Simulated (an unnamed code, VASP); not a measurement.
## Mo2Ir in VASP and in the unnamed code

```
Mo Ir
1.0
     4.41019    0.00000    0.00000
    -2.20510    3.81934    0.00000
     0.00000    0.00000    2.74000
Mo Ir
2 1
Direct
  0.33333 0.66667 0.50000
  0.66667 0.33333 0.50000
  0.00000 0.00000 0.00000
```

Alike in both runs: functional PBE; k mesh 6 × 6 × 4; occupations gaussian, width 0.1 eV; no spin polarisation.

The unnamed code relaxed the structure, and its values are those at the end. VASP's run is a single point on that final structure, the one shown.

|  | VASP | unnamed code |
| --- | --- | --- |
| version | VASP 6.6.1 | unnamed code |
| potentials or method | VASP PAW PBE potentials, release 64 (Mo_sv, Ir) | scalar-relativistic, plane waves, PAW |
| plane-wave cutoff (eV) | 500 | 420 |
| valence electrons in the cell | 37 | 45 |

VASP gave:

```
gap on the k mesh at the Fermi level (eV) : none
pressure (GPa)                            : 0.4
```

Task: What did the unnamed code give for the same quantities?

Result: gap on the k mesh at the Fermi level (eV): none; pressure (GPa): -0.1.

A gap of «none» marks a metal or a gap that the smearing closes. With one functional, cell and mesh, what is left measures potentials, basis and numerics. VASP's potentials hold 37 valence electrons a cell and the unnamed code's 45, so a difference there can come from the potentials and not from the codes.

The k mesh is coarse, so the values compare programs but aren't converged. Neither program's run includes spin-orbit coupling.

Cost of the runs:

- unnamed code: 25 s of wall time on 1 thread of an Arm Neoverse V1, started by `dft run input.yaml --threads 1 --pin off --max-ram 2560MiB --backend cpu --events-out ev --progress --plain --runs-dir out`.

Each run was timed once on a host shared with other jobs, which can slow it. The unnamed code's time covers its whole relaxation, of 15 steps. The unnamed code was a development build.
